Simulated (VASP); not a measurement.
## BP: single point with PBEsol

BP:

```
P B
1.0
     0.00000    2.26900    2.26900
     2.26900    0.00000    2.26900
     2.26900    2.26900    0.00000
P B
1 1
Cartesian
  3.4011 3.3991 3.4266
  0.0149 -0.0276 -0.0015
```

```json
{
  "Program": "VASP 6.6.1",
  "Task": "single point",
  "Functional": "PBEsol",
  "Potentials or basis": "VASP PAW PBE potentials, release 64 (P, B)",
  "Cutoff": "500 eV",
  "k mesh": "7 × 7 × 7",
  "Occupations": "gaussian, width 0.1 eV",
  "Spin": "no spin polarisation",
  "Dipole correction": "no",
  "Further INCAR settings": "ALGO = Normal; EDIFF = 1e-06; NBANDS = 11"
}
```

```
Pressure               : -1.7 GPa
Largest force          : 0.676 eV/Å
Band gap on the k mesh : 0.78 eV, indirect (least direct gap 2.80 eV)
```

Forces in eV/Å, atoms in the order of the input:
```
P    0.296 -0.415 -0.444
B   -0.296  0.415  0.444
```

Stress tensor (GPa, compression positive):
```
-1.66  1.18  1.10
 1.18 -1.69 -0.77
 1.10 -0.77 -1.70
```

Levels at points of the mesh, in eV from the valence-band top:
| k point | band 1 | band 2 | band 3 | band 4 | band 5 | band 6 | band 7 | band 8 | band 9 |
| --- | --- | --- | --- | --- | --- | --- | --- | --- | --- |
| (0.00, 0.00, 0.00) | -15.84 | -0.54 | -0.47 | 0.00 | 2.80 | 3.10 | 3.15 | 7.00 | 10.90 |

Wall time 9.5 s on 1 thread of Intel(R) Xeon(R) 6975P-C (Granite Rapids), on a shared host, peak memory 0.16 GiB.

Caveat: the PAW data sets were made with another functional, which shifts forces and pressure a little. A hybrid or GW would open this gap; PBEsol tends to underestimate it.
